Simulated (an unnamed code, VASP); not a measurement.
Mg64O65: VASP beside the unnamed code

```
CELL_PARAMETERS angstrom
0.00000 8.50876 8.50876
8.50876 0.00000 8.50876
8.50876 8.50876 0.00000
ATOMIC_POSITIONS crystal
Mg 0.99982 0.99964 0.00079
Mg 0.00036 0.00150 0.24869
Mg 0.00051 0.99870 0.50023
Mg 0.99963 0.00052 0.75137
Mg 0.99965 0.24744 0.00417
Mg 0.99915 0.24928 0.25236
Mg 0.99930 0.24959 0.50141
Mg 0.99963 0.24837 0.75137
Mg 0.99885 0.49880 0.00345
Mg 0.99915 0.49910 0.25236
Mg 0.00051 0.50045 0.50021
Mg 0.99092 0.49088 0.76156
Mg 0.99966 0.74863 0.00417
Mg 0.00036 0.74934 0.24868
Mg 0.99246 0.75806 0.49130
Mg 0.99093 0.75651 0.76158
Mg 0.24989 0.99967 0.00049
Mg 0.24939 0.00150 0.24869
Mg 0.24941 0.00060 0.50149
Mg 0.24973 0.99936 0.75145
Mg 0.24868 0.24744 0.00417
Mg 0.24921 0.24931 0.25207
Mg 0.24941 0.24842 0.50148
Mg 0.24854 0.25025 0.75263
Mg 0.24868 0.49961 0.00417
Mg 0.24938 0.50031 0.24869
Mg 0.25810 0.49243 0.49130
Mg 0.25657 0.49088 0.76156
Mg 0.24989 0.74985 0.00049
Mg 0.25020 0.75014 0.24940
Mg 0.25812 0.75806 0.49130
Mg 0.24853 0.74849 0.75264
Mg 0.49969 0.99964 0.00079
Mg 0.49975 0.99970 0.25109
Mg 0.49956 0.99952 0.50130
Mg 0.49940 0.99936 0.75145
Mg 0.49964 0.24925 0.00176
Mg 0.49974 0.24936 0.25109
Mg 0.50063 0.24842 0.50148
Mg 0.50058 0.24837 0.75137
Mg 0.49969 0.49978 0.00079
Mg 0.50155 0.50031 0.24869
Mg 0.49876 0.50045 0.50022
Mg 0.50057 0.49959 0.75137
Mg 0.49971 0.74985 0.00049
Mg 0.50156 0.74934 0.24868
Mg 0.50064 0.74936 0.50148
Mg 0.49941 0.74969 0.75145
Mg 0.74930 0.99959 0.00176
Mg 0.74940 0.99970 0.25109
Mg 0.74845 0.00059 0.50149
Mg 0.74842 0.00053 0.75137
Mg 0.74929 0.24925 0.00176
Mg 0.74935 0.24930 0.25207
Mg 0.74964 0.24959 0.50141
Mg 0.74947 0.24943 0.75157
Mg 0.74748 0.49961 0.00417
Mg 0.74933 0.49910 0.25236
Mg 0.74964 0.49926 0.50141
Mg 0.74841 0.49958 0.75137
Mg 0.74749 0.74863 0.00417
Mg 0.74936 0.74917 0.25207
Mg 0.74846 0.74936 0.50148
Mg 0.75029 0.74849 0.75263
O 0.12452 0.12447 0.12643
O 0.12469 0.12449 0.37707
O 0.12452 0.12448 0.62643
O 0.12435 0.12445 0.87579
O 0.12433 0.37333 0.12891
O 0.12469 0.37364 0.37707
O 0.12452 0.37559 0.62643
O 0.12402 0.36616 0.88574
O 0.12452 0.62447 0.12643
O 0.12501 0.62496 0.36713
O 0.14886 0.64884 0.55340
O 0.12403 0.62398 0.88573
O 0.12472 0.87561 0.12396
O 0.12502 0.88278 0.36713
O 0.12452 0.87335 0.62644
O 0.12435 0.87531 0.87579
O 0.37474 0.12447 0.12643
O 0.37469 0.12438 0.37645
O 0.37450 0.12489 0.62606
O 0.37535 0.12445 0.87579
O 0.37474 0.37425 0.12643
O 0.37644 0.37268 0.37439
O 0.37340 0.37559 0.62643
O 0.37632 0.37255 0.87847
O 0.37566 0.62467 0.12396
O 0.38284 0.62496 0.36713
O 0.37339 0.62448 0.62643
O 0.37535 0.62430 0.87579
O 0.37566 0.87561 0.12395
O 0.37644 0.87640 0.37439
O 0.37449 0.87445 0.62606
O 0.37488 0.87484 0.87534
O 0.62452 0.12448 0.12642
O 0.62443 0.12438 0.37645
O 0.62452 0.12448 0.62643
O 0.62461 0.12456 0.87641
O 0.62452 0.37425 0.12643
O 0.62455 0.37364 0.37707
O 0.62410 0.37450 0.62680
O 0.62461 0.37431 0.87641
O 0.62452 0.62448 0.12643
O 0.62454 0.62464 0.37707
O 0.62452 0.62448 0.62643
O 0.62450 0.62430 0.87579
O 0.62452 0.87470 0.12643
O 0.62443 0.87464 0.37645
O 0.62494 0.87445 0.62606
O 0.62449 0.87531 0.87579
O 0.87430 0.12447 0.12643
O 0.87369 0.12449 0.37707
O 0.87455 0.12405 0.62680
O 0.87436 0.12456 0.87641
O 0.87337 0.37333 0.12891
O 0.87416 0.37411 0.37752
O 0.87455 0.37450 0.62680
O 0.87260 0.37255 0.87847
O 0.87338 0.62428 0.12890
O 0.87369 0.62464 0.37707
O 0.87565 0.62448 0.62643
O 0.86620 0.62398 0.88574
O 0.87430 0.87470 0.12643
O 0.87272 0.87639 0.37439
O 0.87563 0.87336 0.62644
O 0.87260 0.87627 0.87847
O 0.10017 0.60011 0.69948
```

Alike in both runs: functional PBE; k mesh 1 × 1 × 1; occupations fermi-dirac, width 0.01 eV; no spin polarisation.

The unnamed code relaxed the structure, and its values are those at the end. VASP's run is a single point on that final structure, the one shown.

|  | VASP | unnamed code |
| --- | --- | --- |
| version | VASP 6.6.1 | unnamed code |
| potentials or method | VASP PAW PBE potentials, release 64 (Mg, O) | plane-wave PAW DFT |
| plane-wave cutoff (eV) | 520 | 420 |
| valence electrons in the cell | 518 | 1030 |

```tsv
	VASP	unnamed code	unnamed code less VASP
rms of the force components (eV/Å)	0.018	0.001	-0.0175
```

VASP's potentials hold 518 valence electrons a cell and the unnamed code's 1030, so a difference there can come from the potentials and not from the codes.

How long it took:

|  | VASP | unnamed code |
| --- | --- | --- |
| wall time | not given | 28 s |
| run on | 1 MPI rank | 4 threads |
| processor | Intel Xeon Platinum 8481C (Sapphire Rapids) | AMD EPYC 7R13 (Zen 3) |
| GPUs | 1 NVIDIA H100 GPU | 1 NVIDIA H100 GPU |
| launch command | `mpirun -np 1 vasp_gam > vasp.out` | not recorded |

Each run was timed once on a host shared with other jobs, which can slow it. The unnamed code's time covers its whole relaxation, of 11 steps. The unnamed code was a development build. These times show the scale of the cost.
